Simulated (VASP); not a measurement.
Write the native input for VASP 6.6.1 that does the following.

* Task: single point
* Functional: PBE
* Potentials or basis: VASP PAW PBE potentials, release 64 (Ga_d, O)
* Cutoff: 600 eV
* k mesh: 7 × 7 × 4
* Occupations: gaussian, width 0.2 eV
* Spin: no spin polarisation
* Dipole correction: no
* Further INCAR settings: ALGO = Normal; EDIFF = 1e-06; NBANDS = 24

The structure of GaO3 lies in POSCAR:

```
GaO3
1.0
    3.7445077022      0.0000000000      0.0000000000
   -1.8722538511      3.2428387947      0.0000000000
    0.0000000000      0.0000000000      3.7103814578
Ga O
1 3
Direct
    0.0000000000      0.0000000000      0.5000000000
    0.0000000000      0.0000000000      0.0000000000
    0.3333333333      0.6666666667      0.5000000000
    0.6666666667      0.3333333333      0.5000000000
```

The cell was generated, and may not be a known phase.

The input as run:

INCAR

```
SYSTEM = GaO3
PREC = Accurate
ENCUT = 600
EDIFF = 1E-6
ISMEAR = 0
SIGMA = 0.2
LREAL = .False.
LASPH = .True.
NELM = 120
ALGO = Normal
ISIF = 2
LWAVE = .False.
LCHARG = .False.
GGA = PE
NBANDS = 24
GGA_COMPAT = .False.
```

KPOINTS

```
Automatic mesh
0
Gamma
  7 7 4
  0 0 0
```

Potentials or basis: VASP PAW PBE potentials, release 64 (Ga_d, O).

The run is started by

```console
$ cat potpaw_PBE.64/Ga_d/POTCAR potpaw_PBE.64/O/POTCAR > POTCAR
$ mpirun -np 1 vasp_std > vasp.out
```

Results of the run:

| Quantity | Value |
| --- | --- |
| Pressure | 0.5 GPa |
| Band gap on the k mesh | zero (an odd number of electrons rules out a gap without spin polarisation) |

Caveat: the k points lie up to 0.42 Å⁻¹ apart, too coarse for converged energies and pressures of a metal; an odd number of electrons without spin polarisation forces a metal; a magnetic or distorted state may lie lower.

Wall time 26 s on 1 thread of Intel Xeon 8481C, with other jobs on the host, peak memory 0.18 GiB.
